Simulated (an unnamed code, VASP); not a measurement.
## Sc3BN4: VASP beside the unnamed code

File INCAR:

```
SYSTEM = Sc3BN4
ALGO = Normal
EDIFF = 1E-6
ENCUT = 520
GGA = PE
ISIF = 2
ISMEAR = 0
LASPH = .TRUE.
LCHARG = .FALSE.
LREAL = .FALSE.
LWAVE = .FALSE.
NBANDS = 38
NELM = 100
PREC = Accurate
SIGMA = 0.01
```

Contents of KPOINTS:

```
k-points
0
G
  12 12 4
  0 0 0
```

Contents of POSCAR:

```
Sc3BN4
1.0
    3.3877187471      0.0000000000      0.0000000000
   -1.6938593735      2.9338504959      0.0000000000
    0.0000000000      0.0000000000     10.0908472074
B Sc N
1 3 4
Direct
    0.3333333333      0.6666666667      0.0222224799
    0.3333333333      0.6666666667      0.4894999743
    0.6666666667      0.3333333333      0.2137455455
    0.6666666667      0.3333333333      0.7660777369
    0.3333333333      0.6666666667      0.1628560513
    0.3333333333      0.6666666667      0.6969516161
    0.6666666667      0.3333333333      0.4225837941
    0.6666666667      0.3333333333      0.9760628019
```

Input for the unnamed code:

```yaml
crystal:
  lattice:
    - [3.3877187471, 0.0, 0.0]
    - [-1.6938593735, 2.9338504959, 0.0]
    - [0.0, 0.0, 10.0908472074]
  atoms:
    - { symbol: B, position: [0.3333333333, 0.6666666667, 0.0222224799] }
    - { symbol: Sc, position: [0.3333333333, 0.6666666667, 0.4894999743] }
    - { symbol: Sc, position: [0.6666666667, 0.3333333333, 0.2137455455] }
    - { symbol: Sc, position: [0.6666666667, 0.3333333333, 0.7660777369] }
    - { symbol: "N", position: [0.3333333333, 0.6666666667, 0.1628560513] }
    - { symbol: "N", position: [0.3333333333, 0.6666666667, 0.6969516161] }
    - { symbol: "N", position: [0.6666666667, 0.3333333333, 0.4225837941] }
    - { symbol: "N", position: [0.6666666667, 0.3333333333, 0.9760628019] }
kpoints:
  mp_grid: { grid: [12, 12, 4] }
  band_path:
    path:
      - [0.0, 0.0, 0.0]
      - [0.5, 0.0, 0.0]
      - [0.3333333333, 0.3333333333, 0.0]
      - [0.0, 0.0, 0.5]
      - [0.5, 0.0, 0.5]
      - [0.3333333333, 0.3333333333, 0.5]
    npoints: 1
hamiltonian:
  xc: pbe
scf:
  occupations: { method: fixed }
  n_extra_bands: 6
output:
  forces: true
  stress: true
  eigenvalues: true
```

Alike in both runs: task single point; functional PBE; k mesh 12 × 12 × 4; no spin polarisation.

|  | VASP | unnamed code |
| --- | --- | --- |
| version | VASP 6.6.1 | unnamed code |
| potentials or method | VASP PAW PBE potentials, release 64 (B, Sc_sv, N) | plane waves, PAW |
| plane-wave cutoff (eV) | 520 | 420 |
| occupations | gaussian, width 0.01 eV | fixed |
| valence electrons in the cell | 56 | 56 |

```tsv
	VASP	unnamed code	unnamed code less VASP
gap on the k mesh at the Fermi level (eV)	1.82	1.83	+0.003
pressure (GPa)	2.5	1.7	-0.74
traceless stress, the component that is largest in VASP (GPa)	0.45	0.44	-0.016
rms of the force components (eV/Å)	0.065	0.059	-0.0065
```

Atom by atom the forces differ by 0.014 eV/Å (rms over components).

Time and hardware:

- unnamed code: 23 s of wall time on 2 threads of an Arm Neoverse N1, started by `dft run input.yaml --threads 2 --pin off --max-ram 3686MiB --backend cpu --events-out ev --progress --plain --runs-dir out`.

Each time is that of a single run on a shared host, so it is rough. A time includes anything else that the run computed. The unnamed code was a development build. These times show the scale of the cost.
